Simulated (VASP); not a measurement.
# WS2 in VASP: a series of runs

The runs below take WS2 through single point, with PBE+D3(BJ).

Program: VASP 6.6.1. These are calculated values, not measurements. Logs are shortened: lines on timing, memory, paths and dates and some standing lists are left out, and cuts for length are marked.

### Step 1. The cell of the first run

The cell holds a slab with vacuum, 3 atoms: a = 3.253 Å, b = 3.253 Å, c = 32.000 Å, α = 90.00°, β = 90.00°, γ = 120.00°.

### Step 2. Single point, PBE+D3(BJ)

INCAR reads:

```
SYSTEM = WS2
PREC = Accurate
ENCUT = 400
EDIFF = 1E-6
ISMEAR = 0
SIGMA = 0.1
LREAL = .FALSE.
LASPH = .TRUE.
NELM = 120
ALGO = Normal
ISIF = 2
LWAVE = .FALSE.
LCHARG = .FALSE.
LDIPOL = .TRUE.
IDIPOL = 3
DIPOL = 0.5 0.5 0.500
GGA = PE
IVDW = 12
NBANDS = 20
GGA_COMPAT = .FALSE.
NELMDL = -8
```

KPOINTS reads:

```
regular mesh
0
G
  15 15 1
  0 0 0
```

POSCAR reads:

```
WS2
1.0
    3.2530000000      0.0000000000      0.0000000000
   -1.6265000000      2.8171806385      0.0000000000
    0.0000000000      0.0000000000     32.0000000000
W S
1 2
Direct
    0.0000000000      0.0000000000      0.5000000000
    0.3333333333      0.6666666667      0.5549531250
    0.6666666667      0.3333333333      0.4450468750
```

Potentials or basis: VASP PAW PBE potentials, release 64 (W_sv, S).

Launch:

```
> cat potpaw_PBE.64/W_sv/POTCAR potpaw_PBE.64/S/POTCAR > POTCAR
> mpirun -np 1 vasp_std > vasp.out
```

OUTCAR:

```text
SYSTEM = WS2
   PREC = Accurate
   ENCUT = 400
   EDIFF = 1E-6
   ISMEAR = 0
   LREAL = .FALSE.
   LASPH = .TRUE.
   NELM = 120
   ISIF = 2
   GGA = PE
   IVDW = 12
   NELMDL = -8
 IVDW          = 12

 ion  position               nearest neighbor table
   1  0.000  0.000  0.500-   2 2.57   3 2.57   2 2.57   3 2.57   3 2.57   2 2.57
   2  0.333  0.667  0.555-   1 2.57   1 2.57   1 2.57
   3  0.667  0.333  0.445-   1 2.57   1 2.57   1 2.57

  LATTYP: Found a hexagonal cell.
 ALAT       =     3.2530000000
 C/A-ratio  =     9.8370734706

  Lattice vectors:

 A1 = (   3.2530000000,   0.0000000000,   0.0000000000)
 A2 = (  -1.6265000000,   2.8171806385,   0.0000000000)
 A3 = (   0.0000000000,   0.0000000000,  32.0000000000)

Analysis of symmetry for initial positions (statically):
=====================================================================
 Subroutine PRICEL returns:
 Original cell was already a primitive cell.

 Routine SETGRP: Setting up the symmetry group for a
 hexagonal supercell.

 Subroutine GETGRP returns: Found 12 space group operations
 (whereof 12 operations were pure point group operations)
 out of a pool of 24 trial point group operations.

The static configuration has the point symmetry D_3d.

Analysis of symmetry for dynamics (positions and initial velocities):
=====================================================================
 Subroutine PRICEL returns:
 Original cell was already a primitive cell.

 Routine SETGRP: Setting up the symmetry group for a
 hexagonal supercell.

 Subroutine GETGRP returns: Found 12 space group operations
 (whereof 12 operations were pure point group operations)
 out of a pool of 24 trial point group operations.

The dynamic configuration has the point symmetry D_3d.

 Subroutine INISYM returns: Found 12 space group operations
 (whereof 12 operations are pure point group operations),
 and found     1 'primitive' translations

----------------------------------------------------------------------------------------

                                     Primitive cell

  volume of cell :     293.2572

  direct lattice vectors                    reciprocal lattice vectors
     3.253000000  0.000000000  0.000000000     0.307408546  0.177482407  0.000000000
    -1.626500000  2.817180639  0.000000000     0.000000000  0.354964814  0.000000000
     0.000000000  0.000000000 32.000000000     0.000000000  0.000000000  0.031250000

  length of vectors
     3.253000000  3.253000000 32.000000000     0.354964814  0.354964814  0.031250000

  position of ions in fractional coordinates (direct lattice)
     0.000000000  0.000000000  0.500000000
     0.333333333  0.666666667  0.554953125
     0.666666667  0.333333333  0.445046875

  ion indices of the primitive-cell ions
   primitive index   ion index
                 1           1
                 2           2
                 3           3

----------------------------------------------------------------------------------------

 KPOINTS: regular mesh

Automatic generation of k-mesh.
 Grid dimensions read from file:
 generate k-points for:   15   15    1

 Generating k-lattice:

  Cartesian coordinates                     Fractional coordinates (reciprocal lattice)
     0.020493903  0.011832160  0.000000000     0.066666667  0.000000000  0.000000000
     0.000000000  0.023664321  0.000000000     0.000000000  0.066666667  0.000000000
     0.000000000  0.000000000  0.031250000     0.000000000  0.000000000  1.000000000

  Length of vectors
     0.023664321  0.023664321  0.031250000

  Shift w.r.t. Gamma in fractional coordinates (k-lattice)
     0.000000000  0.000000000  0.000000000

 Subroutine IBZKPT returns following result:
 ===========================================

 Found     27 irreducible k-points:

 Following reciprocal coordinates:
            Coordinates               Weight
  0.000000  0.000000  0.000000      1.000000
  0.066667 -0.000000  0.000000      6.000000
  0.133333 -0.000000  0.000000      6.000000
  0.200000 -0.000000  0.000000      6.000000
  0.266667 -0.000000  0.000000      6.000000
  0.333333  0.000000  0.000000      6.000000
[... 16 lines left out ...]
  0.333333  0.200000  0.000000     12.000000
  0.400000  0.200000  0.000000      6.000000
 [... further k-points ...]
   k-points           NKPTS =     27   k-points in BZ     NKDIM =     27   number of bands    NBANDS=     20
   number of dos      NEDOS =    301   number of ions     NIONS =      3
   total plane-waves  NPLWV = 120960
   dimension x,y,z NGX =    24 NGY =   24 NGZ =  210
   dimension x,y,z NGXF=    48 NGYF=   48 NGZF=  420
   ions per type =               1   2
   NGX,Y,Z   is equivalent  to a cutoff of  12.27, 12.27, 10.91 a.u.
   NGXF,Y,Z  is equivalent  to a cutoff of  24.53, 24.53, 21.82 a.u.
 SYSTEM =  WS2
   PREC   = accura    normal or accurate (medium, high low for compatibility)
   ISTART =      0    job   : 0-new  1-cont  2-samecut
   ICHARG =      2    charge: 1-file 2-atom 10-const
   ISPIN  =      1    spin polarized calculation?
   LNONCOLLINEAR =      F non collinear calculations
   LSORBIT =      F    spin-orbit coupling
   LASPH  =      T    aspherical Exc in radial PAW
   ENCUT  =  400.0 eV  29.40 Ry    5.42 a.u.   5.30  5.30 52.18*2*pi/ulx,y,z
   NELM   =    120;   NELMIN=  2; NELMDL= -8     # of ELM steps
   EDIFF  = 0.1E-05   stopping-criterion for ELM
   LREAL  =      F    real-space projection
[... 7 lines left out ...]
   TEBEG  =    0.0;   TEEND  =   0.0 temperature during run
   PSTRESS=    0.0 pullay stress
   NELECT =      26.0000    total number of electrons
   NUPDOWN=      -1.0000    fix difference up-down
   EMIN   =  10.00;   EMAX   =-10.00  energy-range for DOS
   EFERMI =   0.00;   METHOD = LEGACY
   ISMEAR =     0;   SIGMA  =   0.10  broadening in eV -4-tet -1-fermi 0-gaus
   EFERMI_NEDOS =   21; number of points for ismear=-14 and -15
   IALGO  =     38    algorithm
   IMIX   =      4    mixing-type and parameters
     AMIX     =   0.40;   BMIX     =  1.00
     AMIX_MAG =   1.60;   BMIX_MAG =  1.00
  volume/ion in A,a.u.               =      97.75       659.67
  Fermi-wavevector in a.u.,A,eV,Ry     =   0.729989  1.379479  7.250328  0.532884
  Thomas-Fermi vector in A             =   1.821848
   LORBIT       =      0    0 simple, 1 ext, 2 COOP (PROOUT), +10 PAW based schemes
   GGA     = PE    functional components
   LHFCALC =     F    Hartree Fock is set to
   AEXX    =    0.0000 exact exchange contribution
   IVDW    =    12    specifies the selected vdW correction
   LEPSILON=     F    determine dielectric tensor
   LRPA    =     F    only Hartree local field effects (RPA)
 non-spin polarized calculation
 Gauss-broadening in eV      SIGMA  =   0.10
  energy-cutoff  :      400.00
  volume of cell :      293.26
 maximum number of plane-waves:      5375
 NGX is ok and might be reduce to    24
   NGX = 11   NGY = 11   NGZ =105

 dipolmoment           0.000000      0.000000      0.000000 electrons x Angstroem

 number of electron      26.0000008 magnetization

 dipolmoment           0.000000      0.000000     -0.000000 electrons x Angstroem

 Free energy of the ion-electron system (eV)
  ---------------------------------------------------
  ext. energy  EPLUGINS =         0.00000000
  ---------------------------------------------------
  free energy    TOTEN  =       -22.22608474 eV

  energy without entropy =      -22.21704043  energy(sigma->0) =      -22.22156259

 E-fermi :  -2.7852     XC(G=0):  -2.4794

 val. band max:       -2.7879012348   @ k =   0.3333   0.2667   0.0000
 cond. band min:      -2.7630004330   @ k =   0.2667   0.2667   0.0000
 fundamental gap:      0.0249008019
 Fermi energy:        -2.7852479381

 k-point     1 :       0.0000    0.0000    0.0000
  band No.  band energies     occupation
      1     -77.8634      2.00000
      2     -41.9073      2.00000
      3     -41.9073      2.00000
      4     -41.9049      2.00000
      5     -17.2526      2.00000
      6     -16.3086      2.00000
[... 12 lines left out ...]
     19       1.8910      0.00000
     20       2.2891      0.00000

 k-point     2 :       0.0667   -0.0000    0.0000
  band No.  band energies     occupation
      1     -77.8629      2.00000
      2     -41.9176      2.00000
      3     -41.9097      2.00000
      4     -41.9033      2.00000
      5     -17.1881      2.00000
      6     -16.2787      2.00000
[... 12 lines left out ...]
     19       1.9870      0.00000
     20       2.3794      0.00000

 k-point     3 :       0.1333   -0.0000    0.0000
  band No.  band energies     occupation
      1     -77.8615      2.00000
      2     -41.9467      2.00000
      3     -41.9167      2.00000
      4     -41.8985      2.00000
      5     -17.0003      2.00000
      6     -16.1916      2.00000
[... 12 lines left out ...]
     19       2.2616      0.00000
     20       2.6391      0.00000

 k-point     4 :       0.2000   -0.0000    0.0000
  band No.  band energies     occupation
      1     -77.8595      2.00000
      2     -41.9892      2.00000
      3     -41.9270      2.00000
      4     -41.8915      2.00000
      5     -16.7070      2.00000
      6     -16.0556      2.00000
[... 429 lines left out ...]
 k-point    23 :       0.3333    0.2000    0.0000
  band No.  band energies     occupation
      1     -77.8516      2.00000
      2     -42.1092      2.00000
      3     -42.0095      2.00000
      4     -41.8645      2.00000
      5     -15.4453      2.00000
      6     -15.2390      2.00000
[... 12 lines left out ...]
     19       3.4827      0.00000
     20       4.8351      0.00000

 k-point    24 :       0.4000    0.2000    0.0000
  band No.  band energies     occupation
      1     -77.8512      2.00000
      2     -42.1138      2.00000
      3     -42.0150      2.00000
      4     -41.8631      2.00000
      5     -15.4066      2.00000
      6     -15.1449      2.00000
[... 12 lines left out ...]
     19       3.3426      0.00000
     20       5.3999      0.00000

 [... further k-points ...]

------------------------ aborting loop because EDIFF is reached ----------------------------------------

 vacuum level on the upper side and lower side of the slab       (xc-potential included)        -0.007        -0.007

 Edisp (eV)   -0.84168

 E8    (eV) :    -0.3789

  FORCE on cell =-STRESS in cart. coord.  units (eV):
  Direction    XX          YY          ZZ          XY          YZ          ZX
  --------------------------------------------------------------------------------------
  -------------------------------------------------------------------------------------
  Total      -5.77393    -5.77393    -9.08330    -0.00000     0.00000     0.00000
  in kB     -31.54521   -31.54521   -49.62555    -0.00000     0.00000     0.00000
  external pressure =      -37.57 kB  Pullay stress =        0.00 kB

 VOLUME and BASIS-vectors are now :
 -----------------------------------------------------------------------------
  energy-cutoff  :      400.00
  volume of cell :      293.26
      direct lattice vectors                 reciprocal lattice vectors
     3.253000000  0.000000000  0.000000000     0.307408546  0.177482407  0.000000000
    -1.626500000  2.817180639  0.000000000     0.000000000  0.354964814  0.000000000
     0.000000000  0.000000000 32.000000000     0.000000000  0.000000000  0.031250000

 POSITION                                       TOTAL-FORCE (eV/Angst)
 -----------------------------------------------------------------------------------
      0.00000      0.00000     16.00000         0.000000      0.000000      0.000000
     -0.00000      1.87812     17.75850        -0.000000     -0.000000     -2.576269
      1.62650      0.93906     14.24150         0.000000      0.000000      2.576269
 -----------------------------------------------------------------------------------
    total drift:                                0.000000     -0.000000     -0.000000

  FREE ENERGIE OF THE ION-ELECTRON SYSTEM (eV)
  ---------------------------------------------------
  free  energy   TOTEN  =       -23.0677683918 eV

  energy  without entropy=      -23.0587240842  energy(sigma->0) =      -23.06324624

 vacuum level on the upper side and lower side of the slab         2.292         2.292
```

It took 3.9 min on 1 thread of Intel Xeon 8481C, shared host; peak memory 0.38 GiB.

What came out:

| Property | Result |
| --- | --- |
| Free energy | -23.0678 eV |
| Largest force | 2.576 eV/Å |
| Band gap on the k mesh | zero (bands 13 and 14 overlap by 0.57 eV) |
| Dispersion energy per atom | -0.281 eV |

Forces on the atoms (eV/Å):
```
W    0.000  0.000  0.000
S    0.000  0.000 -2.576
S    0.000  0.000  2.576
```

Caveat: spin-orbit coupling is left out, which moves the levels of the heavy elements.

### Step 3. Single point, PBE+D3(BJ)

INCAR reads:

```
SYSTEM = WS2
  PREC = Accurate
  ENCUT = 400
  EDIFF = 1E-6
  ISMEAR = 0
  SIGMA = 0.1
  LREAL = .FALSE.
  LASPH = .TRUE.
  NELM = 120
  ALGO = Normal
  ISIF = 2
  LWAVE = .FALSE.
  LCHARG = .FALSE.
  LDIPOL = .TRUE.
  IDIPOL = 3
  DIPOL = 0.5 0.5 0.500
  GGA = PE
  IVDW = 12
  NBANDS = 20
  GGA_COMPAT = .FALSE.
  NELMDL = -8
```

KPOINTS is that of step 2.

POSCAR reads:

```
WS2
1.0
    3.2530000000      0.0000000000      0.0000000000
   -1.6265000000      2.8171806385      0.0000000000
    0.0000000000      0.0000000000     32.0000000000
W S
1 2
Direct
    0.0000000000      0.0000000000      0.5000000000
    0.3333333333      0.6666666667      0.5463281250
    0.6666666667      0.3333333333      0.4536718750
```

Potentials or basis: VASP PAW PBE potentials, release 64 (W_sv, S).

Launch:

```
> cat potpaw_PBE.64/W_sv/POTCAR potpaw_PBE.64/S/POTCAR > POTCAR
> mpirun -np 1 vasp_std > vasp.out
```

Wall time 4.8 min (1 thread of Intel Xeon 8481C, shared host); peak memory 0.38 GiB.

It converged, with:

```
Free energy                : -23.5934 eV
Largest force              : 1.094 eV/Å
Band gap on the k mesh     : zero (bands 13 and 14 overlap by 1.25 eV)
Dispersion energy per atom : -0.298 eV
```

Forces on the atoms (eV/Å):
```
W    0.000  0.000  0.000
S    0.000  0.000  1.094
S    0.000  0.000 -1.094
```

Levels at points of the mesh, in eV from the Fermi level:
| k point | band 10 | band 11 | band 12 | band 13 | band 14 | band 15 | band 16 | band 17 |
| --- | --- | --- | --- | --- | --- | --- | --- | --- |
| (0.00, 0.00, 0.00) | -3.04 | -1.03 | -1.03 | -0.87 | -0.87 | -0.45 | 3.67 | 3.67 |

Caveat: spin-orbit coupling is left out, which moves the levels of the heavy elements.

The gap in the log of VASP goes by the Fermi energy; the results here count the filled bands.